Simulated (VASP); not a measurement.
Zn15CdS16 (a cell with a defect): electric field gradients with PBE

The system is Zn15CdS16 (a cell with a defect).

```
Cd Zn S
1.0
     7.62200    0.00000    0.00000
    -3.81100    6.60085    0.00000
     0.00000    0.00000   12.46800
Cd Zn S
1 15 16
Direct
  0.16667 0.33333 0.00000
  0.16667 0.33333 0.50000
  0.16667 0.83333 0.00000
  0.16667 0.83333 0.50000
  0.66667 0.33333 0.00000
  0.66667 0.33333 0.50000
  0.66667 0.83333 0.00000
  0.66667 0.83333 0.50000
  0.33333 0.16667 0.25000
  0.33333 0.16667 0.75000
  0.33333 0.66667 0.25000
  0.33333 0.66667 0.75000
  0.83333 0.16667 0.25000
  0.83333 0.16667 0.75000
  0.83333 0.66667 0.25000
  0.83333 0.66667 0.75000
  0.16667 0.33333 0.19250
  0.16667 0.33333 0.69250
  0.16667 0.83333 0.19250
  0.16667 0.83333 0.69250
  0.66667 0.33333 0.19250
  0.66667 0.33333 0.69250
  0.66667 0.83333 0.19250
  0.66667 0.83333 0.69250
  0.33333 0.16667 0.44250
  0.33333 0.16667 0.94250
  0.33333 0.66667 0.44250
  0.33333 0.66667 0.94250
  0.83333 0.16667 0.44250
  0.83333 0.16667 0.94250
  0.83333 0.66667 0.44250
  0.83333 0.66667 0.94250
```

```
Program                : VASP 6.6.1
Task                   : electric field gradients
Functional             : PBE
Potentials or basis    : VASP PAW PBE potentials, release 64 (Cd, Zn, S)
Cutoff                 : 520 eV
k mesh                 : 3 × 3 × 2
Occupations            : fermi-dirac, width 0.01 eV
Spin                   : no spin polarisation
Dipole correction      : no
Further INCAR settings : LREAL = Auto; ALGO = Normal; EDIFF = 1e-08; NBANDS = 166
```

* Pressure: 4.2 GPa
* Largest force: 2.220 eV/Å
* Band gap on the k mesh: 2.21 eV
* Largest electric field gradient by atom: Cd +52.2; Zn +19.9, +20.1, +19.3, +18.9, +19.2, +19.1, +19.7 (each value once); S -17.3, -4.7, -5.6, -5.4, -12.1, -5.1, -5.9 (each value once) V/Å²

Forces in eV/Å, atoms in the order of the input:
```
Cd   0.000  0.000  0.644
Zn   0.000  0.000  0.306
Zn   0.055  0.032  0.281
Zn   0.001  0.001  0.329
Zn   0.000 -0.064  0.281
Zn   0.000 -0.001  0.329
Zn  -0.055  0.032  0.281
Zn  -0.001  0.001  0.329
Zn  -0.006  0.004  0.361
Zn   0.037 -0.021  0.329
Zn   0.000 -0.007  0.361
Zn   0.000  0.043  0.329
Zn   0.006  0.004  0.361
Zn  -0.037 -0.021  0.329
Zn   0.000  0.000  0.337
Zn   0.000  0.000  0.308
S    0.000  0.000  1.305
S    0.000  0.000 -0.309
S   -0.004 -0.002 -0.330
S   -0.007 -0.004 -0.331
S    0.000  0.004 -0.330
S    0.000  0.008 -0.331
S    0.004 -0.002 -0.330
S    0.007 -0.004 -0.331
S    0.004 -0.002 -0.319
S    1.730 -0.999 -0.967
S    0.000  0.005 -0.319
S    0.000  1.998 -0.967
S   -0.004 -0.002 -0.319
S   -1.730 -0.999 -0.967
S    0.000  0.000 -0.332
S    0.000  0.000 -0.317
```

Stress tensor (GPa, compression positive):
```
5.01 0.00 0.00
0.00 5.01 0.00
0.00 0.00 2.53
```

Levels at points of the mesh, in eV from the valence-band top:
```
           k point  band 142  band 143  band 144  band 145  band 146  band 147
(0.00, 0.00, 0.00)     -0.01      0.00      0.00      2.21      2.97      3.46
(0.00, 0.00, 0.50)     -0.19     -0.09     -0.09      3.06      3.09      3.12
```

Electric field gradients, principal values (V/Å²):
```csv
atom,least,middle,greatest (by size)
1 Cd,-26.100,-26.101,52.202
2 Zn,-9.952,-9.954,19.906
3 Zn,-9.890,-10.197,20.087
4 Zn,-9.633,-9.641,19.274
5 Zn,-9.890,-10.197,20.087
6 Zn,-9.633,-9.641,19.274
7 Zn,-9.889,-10.197,20.086
8 Zn,-9.632,-9.642,19.274
9 Zn,-9.074,-9.851,18.925
10 Zn,-9.568,-9.593,19.161
11 Zn,-9.073,-9.852,18.925
12 Zn,-9.567,-9.595,19.161
13 Zn,-9.073,-9.852,18.925
14 Zn,-9.567,-9.595,19.161
15 Zn,-9.524,-9.526,19.050
16 Zn,-9.857,-9.859,19.716
17 S,8.633,8.634,-17.267
18 S,2.341,2.342,-4.684
19 S,2.388,3.260,-5.648
20 S,2.574,2.781,-5.355
21 S,2.388,3.260,-5.648
22 S,2.574,2.781,-5.355
23 S,2.389,3.259,-5.648
24 S,2.575,2.780,-5.355
25 S,2.708,2.719,-5.427
26 S,2.889,9.162,-12.052
27 S,2.707,2.720,-5.427
28 S,2.889,9.163,-12.052
29 S,2.707,2.720,-5.427
30 S,2.889,9.163,-12.052
31 S,2.567,2.568,-5.135
32 S,2.928,2.929,-5.856
```

Wall time 17 min on 4 MPI ranks on Oxide Virtual Turin-like Processor, with other jobs on the host, peak memory 0.95 GiB a rank.

Caveat: without QUAD_EFG the Cq values of the log hold for a quadrupole moment of 1 mb, not for the nuclei.
